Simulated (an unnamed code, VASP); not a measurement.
Ge5Br: VASP beside the unnamed code

```
CELL_PARAMETERS angstrom
5.57111 0.00000 0.00000
-2.78556 4.82472 0.00000
0.00000 0.00000 4.84666
ATOMIC_POSITIONS crystal
Ge 0.33333 0.66667 0.50000
Ge 0.00000 0.53321 0.00000
Ge 0.53321 0.00000 0.00000
Ge 0.46679 0.46679 0.00000
Ge 0.66667 0.33333 0.50000
Br 0.00000 0.00000 0.50000
```

Change from the starting cell: species swapped into the La5Mg type (P-62m, No. 189).

Alike in both runs: functional PBE; k mesh 12 × 12 × 8; occupations gaussian, width 0.1 eV; no spin polarisation.

The unnamed code relaxed the structure, and its values are those at the end. VASP's run is a single point on that final structure, the one shown.

|  | VASP | unnamed code |
| --- | --- | --- |
| version | VASP 6.6.1 | unnamed code |
| potentials or method | VASP PAW PBE potentials, release 64 (Ge_d, Br) | scalar-relativistic, plane waves, PAW |
| plane-wave cutoff (eV) | 520 | 420 |
| valence electrons in the cell | 77 | 77 |

```tsv
	VASP	unnamed code	unnamed code less VASP
gap on the k mesh at the Fermi level (eV)	none	none	-
pressure (GPa)	0.0	0.0	-0.04
```

A gap of «none» marks a metal or a gap that the smearing closes.

How long it took:

|  | VASP | unnamed code |
| --- | --- | --- |
| wall time | not given | 8.3 min |
| run on | 1 core | 1 thread |
| processor | Intel Xeon Platinum 8488C (Sapphire Rapids) | Intel Xeon Platinum 8259CL (Skylake/Cascade Lake) |
| launch command | `mpirun -np 1 vasp_std > vasp.out` | `dft run input.yaml --threads 1 --pin off --max-ram 2560MiB --backend cpu --events-out ev --progress --plain --runs-dir out` |

Each run was timed once on a host shared with other jobs, which can slow it. The unnamed code's time covers its whole relaxation, of 8 steps. The unnamed code was a development build.
